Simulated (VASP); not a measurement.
# Al3Ag (Pmm2) in VASP: notebook

The runs below take Al3Ag through single point, relaxation of the atoms, with LDA.

Program: VASP 6.6.1. These are calculated values, not measurements. Logs are shortened: lines on timing, memory, paths and dates and some standing lists are left out, and cuts for length are marked.

**1. The cell of the first run**

The typed cell holds 4 atoms: a = 4.082 Å, b = 4.082 Å, c = 4.082 Å, α = 90.00°, β = 90.00°, γ = 90.00°.

**2. Single point, LDA**

The input, INCAR:

```
SYSTEM = Al3Ag
  PREC = Accurate
  ENCUT = 500
  EDIFF = 1E-6
  ISMEAR = 1
  SIGMA = 0.1
  LREAL = .False.
  LASPH = .True.
  NELM = 120
  ALGO = Normal
  ISIF = 2
  LWAVE = .False.
  LCHARG = .False.
  GGA = CA
  NBANDS = 18
  GGA_COMPAT = .False.
```

The input, KPOINTS:

```
Automatic mesh
0
Gamma
  5 5 5
  0 0 0
```

The input, POSCAR:

```
Al3Ag
1.0
    4.0815130000      0.0000000000      0.0000000000
    0.0000000000      4.0815130000      0.0000000000
    0.0000000000      0.0000000000      4.0815130000
Al Ag
3 1
Direct
    0.0005081010      0.5000000000      0.5000000000
    0.5005750742      0.0000000000      0.5000000000
    0.5000000000      0.5000000000      0.0000000000
    0.0001121241      0.0000000000      0.0000000000
```

Potentials or basis: VASP PAW LDA potentials, release 64 (Al, Ag).

Launch:

```bash
cat potpaw_LDA.64/Al/POTCAR potpaw_LDA.64/Ag/POTCAR > POTCAR
mpirun -np 1 vasp_std > vasp.out
```

OUTCAR:

```text
SYSTEM = Al3Ag
   PREC = Accurate
   ENCUT = 500
   EDIFF = 1E-6
   ISMEAR = 1
   LREAL = .False.
   LASPH = .True.
   NELM = 120
   ISIF = 2
   GGA = CA

 ion  position               nearest neighbor table
   1  0.001  0.500  0.500-   3 2.88   3 2.88   2 2.89   2 2.89   4 2.89   4 2.89   4 2.89   4 2.89
                             2 2.89   2 2.89   3 2.89   3 2.89
   2  0.501  0.000  0.500-   4 2.88   4 2.88   1 2.89   1 2.89   3 2.89   3 2.89   3 2.89   3 2.89
                             1 2.89   1 2.89   4 2.89   4 2.89
   3  0.500  0.500  0.000-   1 2.88   1 2.88   4 2.89   4 2.89   2 2.89   2 2.89   2 2.89   2 2.89
                             4 2.89   4 2.89   1 2.89   1 2.89
   4  0.000  0.000  0.000-   2 2.88   2 2.88   3 2.89   3 2.89   1 2.89   1 2.89   1 2.89   1 2.89
                             3 2.89   3 2.89   2 2.89   2 2.89

  LATTYP: Found a simple cubic cell.
 ALAT       =     4.0815130000

  Lattice vectors:

 A1 = (   4.0815130000,   0.0000000000,   0.0000000000)
 A2 = (   0.0000000000,   4.0815130000,   0.0000000000)
 A3 = (   0.0000000000,   0.0000000000,   4.0815130000)

Analysis of symmetry for initial positions (statically):
=====================================================================
 Subroutine PRICEL returns:
 Original cell was already a primitive cell.

 Routine SETGRP: Setting up the symmetry group for a
 simple cubic supercell.

 Subroutine GETGRP returns: Found  4 space group operations
 (whereof  4 operations were pure point group operations)
 out of a pool of 48 trial point group operations.

The static configuration has the point symmetry C_2v.

Analysis of symmetry for dynamics (positions and initial velocities):
=====================================================================
 Subroutine PRICEL returns:
 Original cell was already a primitive cell.

 Routine SETGRP: Setting up the symmetry group for a
 simple cubic supercell.

 Subroutine GETGRP returns: Found  4 space group operations
 (whereof  4 operations were pure point group operations)
 out of a pool of 48 trial point group operations.

The dynamic configuration has the point symmetry C_2v.

 Subroutine INISYM returns: Found  4 space group operations
 (whereof  4 operations are pure point group operations),
 and found     1 'primitive' translations

----------------------------------------------------------------------------------------

                                     Primitive cell

  volume of cell :      67.9929

  direct lattice vectors                    reciprocal lattice vectors
     4.081513000  0.000000000  0.000000000     0.245007182  0.000000000  0.000000000
     0.000000000  4.081513000  0.000000000     0.000000000  0.245007182  0.000000000
     0.000000000  0.000000000  4.081513000     0.000000000  0.000000000  0.245007182

  length of vectors
     4.081513000  4.081513000  4.081513000     0.245007182  0.245007182  0.245007182

  position of ions in fractional coordinates (direct lattice)
     0.000508101  0.500000000  0.500000000
     0.500575074  0.000000000  0.500000000
     0.500000000  0.500000000  0.000000000
     0.000112124  0.000000000  0.000000000

  ion indices of the primitive-cell ions
   primitive index   ion index
                 1           1
                 2           2
                 3           3
                 4           4

----------------------------------------------------------------------------------------

 KPOINTS: Automatic mesh

Automatic generation of k-mesh.
 Grid dimensions read from file:
 generate k-points for:    5    5    5

 Generating k-lattice:

  Cartesian coordinates                     Fractional coordinates (reciprocal lattice)
     0.049001436  0.000000000  0.000000000     0.200000000  0.000000000  0.000000000
     0.000000000  0.049001436  0.000000000     0.000000000  0.200000000  0.000000000
     0.000000000  0.000000000  0.049001436     0.000000000  0.000000000  0.200000000

  Length of vectors
     0.049001436  0.049001436  0.049001436

  Shift w.r.t. Gamma in fractional coordinates (k-lattice)
     0.000000000  0.000000000  0.000000000

 Subroutine IBZKPT returns following result:
 ===========================================

 Found     27 irreducible k-points:

 Following reciprocal coordinates:
            Coordinates               Weight
  0.000000  0.000000  0.000000      1.000000
  0.200000  0.000000  0.000000      2.000000
  0.000000  0.200000  0.000000      2.000000
  0.000000  0.000000  0.200000      2.000000
  0.400000  0.000000  0.000000      2.000000
  0.000000  0.400000  0.000000      2.000000
[... 16 lines left out ...]
  0.200000  0.200000  0.400000      8.000000
  0.400000  0.400000  0.200000      8.000000
 [... further k-points ...]
   k-points           NKPTS =     27   k-points in BZ     NKDIM =     27   number of bands    NBANDS=     18
   number of dos      NEDOS =    301   number of ions     NIONS =      4
   total plane-waves  NPLWV =  27000
   dimension x,y,z NGX =    30 NGY =   30 NGZ =   30
   dimension x,y,z NGXF=    60 NGYF=   60 NGZF=   60
   ions per type =               3   1
   NGX,Y,Z   is equivalent  to a cutoff of  12.22, 12.22, 12.22 a.u.
   NGXF,Y,Z  is equivalent  to a cutoff of  24.44, 24.44, 24.44 a.u.
 SYSTEM =  Al3Ag
   PREC   = accura    normal or accurate (medium, high low for compatibility)
   ISTART =      0    job   : 0-new  1-cont  2-samecut
   ICHARG =      2    charge: 1-file 2-atom 10-const
   ISPIN  =      1    spin polarized calculation?
   LNONCOLLINEAR =      F non collinear calculations
   LSORBIT =      F    spin-orbit coupling
   LASPH  =      T    aspherical Exc in radial PAW
   ENCUT  =  500.0 eV  36.75 Ry    6.06 a.u.   7.44  7.44  7.44*2*pi/ulx,y,z
   NELM   =    120;   NELMIN=  2; NELMDL= -5     # of ELM steps
   EDIFF  = 0.1E-05   stopping-criterion for ELM
   LREAL  =      F    real-space projection
   EDIFFG = 0.1E-04   stopping-criterion for IOM
   NSW    =      0    number of steps for IOM
   IBRION =     -1    ionic relax: 0-MD 1-quasi-New 2-CG
   NFREE  =      0    steps in history (QN), initial steepest desc. (CG)
   ISIF   =      2    stress and relaxation
   ISYM   =      2    0-nonsym 1-usesym 2-fastsym
   POTIM  = 0.5000    time-step for ionic-motion
   TEBEG  =    0.0;   TEEND  =   0.0 temperature during run
   PSTRESS=    0.0 pullay stress
   NELECT =      20.0000    total number of electrons
   NUPDOWN=      -1.0000    fix difference up-down
   EMIN   =  10.00;   EMAX   =-10.00  energy-range for DOS
   EFERMI =   0.00;   METHOD = LEGACY
   ISMEAR =     1;   SIGMA  =   0.10  broadening in eV -4-tet -1-fermi 0-gaus
   EFERMI_NEDOS =   21; number of points for ismear=-14 and -15
   IALGO  =     38    algorithm
   IMIX   =      4    mixing-type and parameters
     AMIX     =   0.40;   BMIX     =  1.00
     AMIX_MAG =   1.60;   BMIX_MAG =  1.00
  volume/ion in A,a.u.               =      17.00       114.71
  Fermi-wavevector in a.u.,A,eV,Ry     =   1.088755  2.057449 16.128186  1.185388
  Thomas-Fermi vector in A             =   2.224944
   LORBIT       =      0    0 simple, 1 ext, 2 COOP (PROOUT), +10 PAW based schemes
   GGA     = CA    functional components
   LHFCALC =     F    Hartree Fock is set to
   AEXX    =    0.0000 exact exchange contribution
   IVDW    =     0    specifies the selected vdW correction
   LEPSILON=     F    determine dielectric tensor
   LRPA    =     F    only Hartree local field effects (RPA)
 non-spin polarized calculation
 Methfessel and Paxton  Order N= 1 SIGMA  =   0.10
  energy-cutoff  :      500.00
  volume of cell :       67.99
 maximum number of plane-waves:      1749
 NGX is ok and might be reduce to    30
   NGX = 15   NGY = 15   NGZ = 15

 number of electron      19.9999999 magnetization

 Free energy of the ion-electron system (eV)
  ---------------------------------------------------
  ext. energy  EPLUGINS =         0.00000000
  ---------------------------------------------------
  free energy    TOTEN  =       -16.14374726 eV

  energy without entropy =      -16.14430602  energy(sigma->0) =      -16.14393352

 E-fermi :   7.9718     XC(G=0): -10.8258

 val. band max:        7.8706194792   @ k =   0.0000   0.4000   0.2000
 cond. band min:       7.9808391294   @ k =   0.4000   0.4000   0.4000
 fundamental gap:      0.1102196502
 Fermi energy:         7.9718374259

 k-point     1 :       0.0000    0.0000    0.0000
  band No.  band energies     occupation
      1      -2.5632      2.00000
      2       1.8423      2.00000
      3       1.8423      2.00000
      4       2.5319      2.00000
      5       2.5319      2.00000
      6       2.5319      2.00000
[... 10 lines left out ...]
     17      15.0458      0.00000
     18      15.0461      0.00000

 k-point     2 :       0.2000    0.0000    0.0000
  band No.  band energies     occupation
      1      -2.2004      2.00000
      2       1.7165      2.00000
      3       1.9037      2.00000
      4       2.3936      2.00000
      5       2.3936      2.00000
      6       2.5435      2.00000
[... 10 lines left out ...]
     17      14.4485      0.00000
     18      14.4485      0.00000

 k-point     3 :       0.0000    0.2000    0.0000
  band No.  band energies     occupation
      1      -2.2004      2.00000
      2       1.7165      2.00000
      3       1.9037      2.00000
      4       2.3936      2.00000
      5       2.3936      2.00000
      6       2.5435      2.00000
[... 10 lines left out ...]
     17      14.4485      0.00000
     18      14.4485      0.00000

 k-point     4 :       0.0000    0.0000    0.2000
  band No.  band energies     occupation
      1      -2.2004      2.00000
      2       1.7165      2.00000
      3       1.9037      2.00000
      4       2.3936      2.00000
      5       2.3936      2.00000
      6       2.5435      2.00000
[... 10 lines left out ...]
     17      14.4485      0.00000
     18      14.4485      0.00000

 k-point     5 :       0.4000    0.0000    0.0000
  band No.  band energies     occupation
      1      -1.1456      2.00000
      2       0.4983      2.00000
      3       2.0072      2.00000
      4       2.2060      2.00000
      5       2.2060      2.00000
      6       2.5625      2.00000
[... 10 lines left out ...]
     17      15.2828      0.00000
     18      15.5410      0.00000

 k-point     6 :       0.0000    0.4000    0.0000
  band No.  band energies     occupation
      1      -1.1456      2.00000
      2       0.4983      2.00000
      3       2.0072      2.00000
      4       2.2060      2.00000
      5       2.2060      2.00000
      6       2.5625      2.00000
[... 10 lines left out ...]
     17      15.2828      0.00000
     18      15.5410      0.00000

 k-point     7 :       0.0000    0.0000    0.4000
  band No.  band energies     occupation
      1      -1.1456      2.00000
      2       0.4983      2.00000
      3       2.0072      2.00000
      4       2.2060      2.00000
      5       2.2060      2.00000
      6       2.5625      2.00000
[... 10 lines left out ...]
     17      15.2829      0.00000
     18      15.5410      0.00000

 k-point     8 :       0.2000    0.2000    0.0000
  band No.  band energies     occupation
      1      -1.8445      2.00000
      2       1.8003      2.00000
      3       1.8291      2.00000
      4       2.2402      2.00000
      5       2.3888      2.00000
      6       2.4462      2.00000
[... 10 lines left out ...]
     17      13.3814      0.00000
     18      15.1446      0.00000
[... 229 lines left out ...]
     17      14.3417      0.00000
     18      15.2614      0.00000

 k-point    20 :       0.2000    0.2000    0.2000
  band No.  band energies     occupation
      1      -1.4968      2.00000
      2       1.8626      2.00000
      3       1.8638      2.00000
      4       2.1804      2.00000
      5       2.3082      2.00000
      6       2.3085      2.00000
[... 10 lines left out ...]
     17      14.8600      0.00000
     18      15.8494      0.00000

 k-point    21 :       0.4000    0.2000    0.2000
  band No.  band energies     occupation
      1      -0.5133      2.00000
      2       1.0147      2.00000
      3       1.8803      2.00000
      4       2.1835      2.00000
      5       2.3091      2.00000
      6       2.4064      2.00000
[... 10 lines left out ...]
     17      14.6093      0.00000
     18      15.5589      0.00000

 k-point    22 :       0.2000    0.4000    0.2000
  band No.  band energies     occupation
      1      -0.5133      2.00000
      2       1.0147      2.00000
      3       1.8803      2.00000
      4       2.1835      2.00000
      5       2.3091      2.00000
      6       2.4064      2.00000
[... 10 lines left out ...]
     17      14.6093      0.00000
     18      15.5589      0.00000

 k-point    23 :       0.2000    0.2000    0.4000
  band No.  band energies     occupation
      1      -0.5133      2.00000
      2       1.0147      2.00000
      3       1.8803      2.00000
      4       2.1835      2.00000
      5       2.3091      2.00000
      6       2.4064      2.00000
[... 10 lines left out ...]
     17      14.6093      0.00000
     18      15.5589      0.00000

 k-point    24 :       0.4000    0.4000    0.2000
  band No.  band energies     occupation
      1       0.2702      2.00000
      2       1.4141      2.00000
      3       1.6102      2.00000
      4       2.0881      2.00000
      5       2.5190      2.00000
      6       2.5335      2.00000
[... 10 lines left out ...]
     17      15.5544      0.00000
     18      16.7028      0.00000

 [... further k-points ...]

------------------------ aborting loop because EDIFF is reached ----------------------------------------

  FORCE on cell =-STRESS in cart. coord.  units (eV):
  Direction    XX          YY          ZZ          XY          YZ          ZX
  --------------------------------------------------------------------------------------
  -------------------------------------------------------------------------------------
  Total       -2.5336734     -2.5337146     -2.5336666      0.0000000      0.0000000      0.0000000
  in kB      -59.7032082    -59.7041777    -59.7030460      0.0000000      0.0000000      0.0000000
  external PRESSURE =     -59.7034773 kB  Pullay stress =       0.0000000 kB

 VOLUME and BASIS-vectors are now :
 -----------------------------------------------------------------------------
  energy-cutoff  :      500.00
  volume of cell :       67.99
      direct lattice vectors                 reciprocal lattice vectors
     4.081513000  0.000000000  0.000000000     0.245007182  0.000000000  0.000000000
     0.000000000  4.081513000  0.000000000     0.000000000  0.245007182  0.000000000
     0.000000000  0.000000000  4.081513000     0.000000000  0.000000000  0.245007182

 POSITION                                       TOTAL-FORCE (eV/Angst)
 -----------------------------------------------------------------------------------
      0.00207      2.04076      2.04076        -0.002218      0.000000      0.000000
      2.04310      0.00000      2.04076        -0.002387      0.000000      0.000000
      2.04076      2.04076      0.00000         0.004419      0.000000      0.000000
      0.00046      0.00000      0.00000         0.000186      0.000000      0.000000
 -----------------------------------------------------------------------------------
    total drift:                               -0.000002     -0.000000      0.000000

  FREE ENERGIE OF THE ION-ELECTRON SYSTEM (eV)
  ---------------------------------------------------
  free  energy   TOTEN  =       -16.1437472640 eV

  energy  without entropy=      -16.1443060236  energy(sigma->0) =      -16.14393352
```

Run time: 27 s. Hardware: 1 thread of Intel Xeon (Emerald Rapids), shared host; peak memory 0.16 GiB.

What came out:

```
Free energy            : -16.1437 eV
Pressure               : -6.0 GPa
Largest force          : 0.004 eV/Å
Band gap on the k mesh : zero (bands 10 and 11 overlap by 3.23 eV)
```

Forces on the atoms (eV/Å):
```
Al  -0.002  0.000  0.000
Al  -0.002  0.000  0.000
Al   0.004  0.000  0.000
Ag   0.000  0.000  0.000
```

Caveat: the cell stands under tension.

**3. Single point, LDA**

The input, INCAR:

```
SYSTEM = Al3Ag
ALGO = Normal ; EDIFF = 1E-6
ENCUT = 500 ; GGA_COMPAT = .FALSE.
ISIF = 2 ; ISMEAR = 1
LASPH = .TRUE. ; LCHARG = .FALSE.
LREAL = .FALSE. ; LWAVE = .FALSE.
NBANDS = 18 ; NELM = 120
PREC = Accurate ; SIGMA = 0.1
```

The input, KPOINTS:

```
k-points
0
G
  5 5 5
  0 0 0
```

POSCAR is that of step 2.

Potentials or basis: VASP PAW LDA potentials, release 64 (Al, Ag).

Launch:

```bash
cat potpaw_LDA.64/Al/POTCAR potpaw_LDA.64/Ag/POTCAR > POTCAR
mpirun -np 1 vasp_std > vasp.out
```

It took 33 s on 1 thread of Intel Xeon (Emerald Rapids), shared host; peak memory 0.16 GiB.

Results (log left out):

```
Free energy            : -16.1437 eV
Pressure               : -6.0 GPa
Largest force          : 0.004 eV/Å
Band gap on the k mesh : zero (bands 10 and 11 overlap by 3.23 eV)
```

Forces on the atoms (eV/Å):
```
Al  -0.002  0.000  0.000
Al  -0.002  0.000  0.000
Al   0.004  0.000  0.000
Ag   0.000  0.000  0.000
```

Levels at points of the mesh, in eV from the Fermi level:
```csv
k point,band 8,band 9,band 10,band 11,band 12,band 13
"(0.00, 0.00, 0.00)",-2.26,-2.26,-0.16,0.31,0.31,5.27
```

Caveat: the cell stands under tension.

**4. Relaxation of the atoms, LDA**

The input, INCAR:

```
SYSTEM = Al3Ag
PREC = Accurate ; ENCUT = 450
EDIFF = 1E-7 ; ISMEAR = 1
SIGMA = 0.1 ; LREAL = .False.
LASPH = .True. ; NELM = 120
ALGO = Normal ; ISIF = 2
LWAVE = .False. ; LCHARG = .False.
IBRION = 2 ; NSW = 50
EDIFFG = -0.01 ; GGA_COMPAT = .False.
NELMIN = 4
```

The input, KPOINTS:

```
Automatic mesh
0
Gamma
  5 5 5
  0 0 0
```

The input, POSCAR:

```
Al3Ag
1.0
    4.0815130000      0.0000000000      0.0000000000
    0.0000000000      4.0815130000      0.0000000000
    0.0000000000      0.0000000000      4.0815130000
Al Ag
3 1
Selective dynamics
Direct
    0.0000000000      0.5000000000      0.5000000000  T T T
    0.5245010000      0.0000000000      0.5000000000  T T T
    0.5000000000      0.5000000000      0.0000000000  F F F
    0.0000000000      0.0000000000      0.0000000000  T T T
```

Launch:

```bash
cat potpaw_LDA.64/Al/POTCAR potpaw_LDA.64/Ag/POTCAR > POTCAR
mpirun -np 1 vasp_std > vasp.out
```

Run time: 87 s. Hardware: 1 thread of Intel Xeon (Emerald Rapids), shared host; peak memory 0.15 GiB.

It converged, with:

* Free energy: -16.1438 eV
* Energy gained by relaxing: 3.9 meV/atom
* Ionic steps: 9
* Pressure after relaxing: -6.0 GPa
* Band gap on the k mesh: zero (bands 10 and 11 overlap by 3.22 eV)

The path:
| step | energy change (eV) | largest force on free atoms (eV/Å) | pressure (GPa) |
| --- | --- | --- | --- |
| 1 | 0.0000 | 0.3161 | -5.80 |
| 2 | -0.0067 | 0.2374 | -5.86 |
| 3 | -0.0139 | 0.0437 | -5.94 |
| 4 | -0.0139 | 0.0488 | -5.94 |
| 5 | -0.0142 | 0.0448 | -5.95 |
| 6 | -0.0148 | 0.0332 | -5.96 |
| 7 | -0.0156 | 0.0131 | -5.96 |
| 8 | -0.0157 | 0.0127 | -5.96 |
| 9 | -0.0157 | 0.0076 | -5.96 |

Final structure:
```
CELL_PARAMETERS angstrom
4.08151 0.00000 0.00000
0.00000 4.08151 0.00000
0.00000 0.00000 4.08151
ATOMIC_POSITIONS crystal
Al 0.99943 0.50000 0.50000
Al 0.50070 0.00000 0.50000
Al 0.50000 0.50000 0.00000
Ag 0.00224 0.00000 0.00000
```

Levels at points of the mesh, in eV from the Fermi level:
| k point | band 8 | band 9 | band 10 | band 11 | band 12 | band 13 |
| --- | --- | --- | --- | --- | --- | --- |
| (0.00, 0.00, 0.00) | -2.26 | -2.26 | -0.16 | 0.31 | 0.31 | 5.27 |

(Continued in part 2 of 2.)

The gap in the log of VASP goes by the Fermi energy; the results here count the filled bands.